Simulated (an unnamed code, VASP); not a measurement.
**AlCu3 in VASP and in the unnamed code**

```
Al Cu
1.0
     3.64896    0.00000    0.00000
     0.00000    3.64896    0.00000
     0.00000    0.00000    3.64896
Al Cu
1 3
Cartesian
  0.0000 0.0000 0.0000
  1.8245 1.7464 0.0000
  1.8245 0.0000 1.8245
  0.0000 1.9026 1.8245
```

Change from the starting cell: mode 5 frozen in at -0.077 Å, equal normal strain along x, y and z +0.0167.

Alike in both runs: task single point; functional LDA; k mesh 12 × 12 × 12; occupations gaussian, width 0.15 eV; no spin polarisation.

```csv
,VASP,unnamed code
version,VASP 6.6.1,unnamed code
potentials or method,"VASP PAW LDA potentials, release 64 (Al, Cu), cutoff 520 eV","scalar-relativistic, plane waves, PAW"
valence electrons in the cell,36,60
```

```csv
,VASP,unnamed code,unnamed code less VASP
gap on the k mesh at the Fermi level (eV),none,none,-
pressure (GPa),-6.3,-6.9,-0.68
"traceless stress, the component that is largest in VASP (GPa)",0.07,0.08,+0.005
rms of the force components (eV/Å),0.171,0.168,-0.0027
```

LDA's correlation is that of Perdew and Zunger in VASP and of Perdew and Wang (1992) in the unnamed code. Atom by atom the forces differ by 0.003 eV/Å (rms over components). A gap of «none» marks a metal or a gap that the smearing closes. VASP's potentials hold 36 valence electrons a cell and the unnamed code's 60, so a difference there can come from the potentials and not from the codes.

Cost of the runs:

|  | VASP | unnamed code |
| --- | --- | --- |
| wall time | not given | 31 s |
| run on | 1 core | 2 threads |
| processor | Intel Xeon Platinum 8488C (Sapphire Rapids) | Arm Neoverse V1 |
| launch command | `mpirun -np 1 vasp_std > vasp.out` | `dft run input.yaml --threads 2 --pin off --max-ram 4096MiB --backend cpu --events-out ev --progress --plain --runs-dir out` |

Each run was timed once on a shared host, so it is rough. A time includes anything else that the run computed. The unnamed code was a development build.
